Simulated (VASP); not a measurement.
Wanted: the native input for a VASP 6.6.1 run.

```yaml
Task: electric field gradients
Functional: PBE
Potentials_or_basis: VASP PAW PBE potentials, release 64 (S)
Cutoff: 400 eV
k_mesh: 12 × 12 × 12
Occupations: fermi-dirac, width 0.05 eV
Spin: no spin polarisation
Dipole_correction: no
Further_INCAR_settings: ALGO = Normal; EDIFF = 1e-08; NBANDS = 13
```

The structure of S lies in POSCAR:

```
S
1.0
    0.0000000000      2.9342090380      2.9342090380
    2.9342090380      0.0000000000      2.9342090380
    2.9342090380      2.9342090380      0.0000000000
S
2
Direct
    0.0000000000      0.0000000000      0.0000000000
    0.2500000000      0.2500000000      0.2500000000
```

This isn't the form of S at room conditions, which is orthorhombic, of S8 rings.

The input as run:

INCAR

```
SYSTEM = S
  PREC = Accurate
  ENCUT = 400
  EDIFF = 1E-8
  ISMEAR = -1
  SIGMA = 0.05
  LREAL = .FALSE.
  LASPH = .TRUE.
  NELM = 120
  ALGO = Normal
  ISIF = 2
  LWAVE = .FALSE.
  LCHARG = .FALSE.
  GGA = PE
  LEFG = .TRUE.
  NBANDS = 13
  GGA_COMPAT = .FALSE.
```

KPOINTS

```
Automatic mesh
0
G
  12 12 12
  0 0 0
```

Potentials or basis: VASP PAW PBE potentials, release 64 (S).

Command:

```console
$ cat potpaw_PBE.64/S/POTCAR > POTCAR
$ mpirun -np 1 vasp_std > vasp.out
```

It gave:

```json
{
 "Pressure": "-1.7 GPa",
 "Band gap on the k mesh": "zero (bands 6 and 7 overlap by 1.10 eV)",
 "Largest electric field gradient by atom": "under 0.05 V/Å² on every atom"
}
```

Run time: 30 s on 1 thread of Intel Xeon 8481C, on a shared host, peak memory 0.16 GiB.
